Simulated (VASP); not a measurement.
Wanted: the native input for a VASP 6.6.1 run.

```yaml
Task: relaxation of shape and atoms at fixed volume
Functional: PBE
Potentials_or_basis: VASP PAW PBE potentials, release 64 (Ac, Cs_sv, Li_sv, O)
Cutoff: 600 eV
k_mesh: 4 × 4 × 4
Occupations: gaussian, width 0.05 eV
Spin: no spin polarisation
Dipole_correction: no
Further_INCAR_settings: ALGO = Normal; EDIFF = 1e-07; IBRION = 2; EDIFFG = -0.04; NSW = 60; ISIF = 4
```

The structure of CsLiAcO3 lies in POSCAR:

```
CsLiAcO3
1.0
    3.2682879461      1.8869469255      3.2394653799
   -3.2682879461      1.8869469255      3.2394653799
    0.0000000000     -3.7738938510      3.2394653799
Ac Cs Li O
1 1 1 3
Direct
    0.5428901348      0.5428901348      0.5428901348
    0.9405548014      0.9405548014      0.9405548014
    0.2613879264      0.2613879264      0.2613879264
    0.4905483705      0.0245557366      0.4905483705
    0.4905483705      0.4905483705      0.0245557366
    0.0245557366      0.4905483705      0.4905483705
```

One way to write it, as run:

INCAR

```
SYSTEM = CsLiAcO3
PREC = Accurate
ENCUT = 600
EDIFF = 1E-7
ISMEAR = 0
SIGMA = 0.05
LREAL = .FALSE.
LASPH = .TRUE.
NELM = 100
ALGO = Normal
ISIF = 4
LWAVE = .FALSE.
LCHARG = .FALSE.
GGA = PE
IBRION = 2
NSW = 60
EDIFFG = -0.04
```

KPOINTS

```
Automatic mesh
0
G
  4 4 4
  0 0 0
```

Potentials or basis: VASP PAW PBE potentials, release 64 (Ac, Cs_sv, Li_sv, O).

The run is started by

```sh
$ cat potpaw_PBE.64/Ac/POTCAR potpaw_PBE.64/Cs_sv/POTCAR potpaw_PBE.64/Li_sv/POTCAR potpaw_PBE.64/O/POTCAR > POTCAR
$ mpirun -np 1 vasp_std > vasp.out
```

It gave:

```json
{
 "Energy gained by relaxing": "2.0 meV/atom",
 "Ionic steps": "4",
 "Pressure after relaxing": "-1.5 GPa",
 "Largest force after relaxing": "0.030 eV/Å",
 "Band gap on the k mesh": "zero (an odd number of electrons rules out a gap without spin polarisation)"
}
```

Caveat: the cutoff is under 1.25 times the usual one of these potentials, so pressure, stress and relaxed cells hold a basis-set (Pulay) error; spin-orbit coupling is left out, which moves the levels of the heavy elements; an odd number of electrons without spin polarisation forces a metal; a magnetic or distorted state may lie lower.

Run time: 75 s on 1 thread of Intel(R) Xeon(R) 6975P-C (Granite Rapids), on a shared host, peak memory 0.28 GiB.
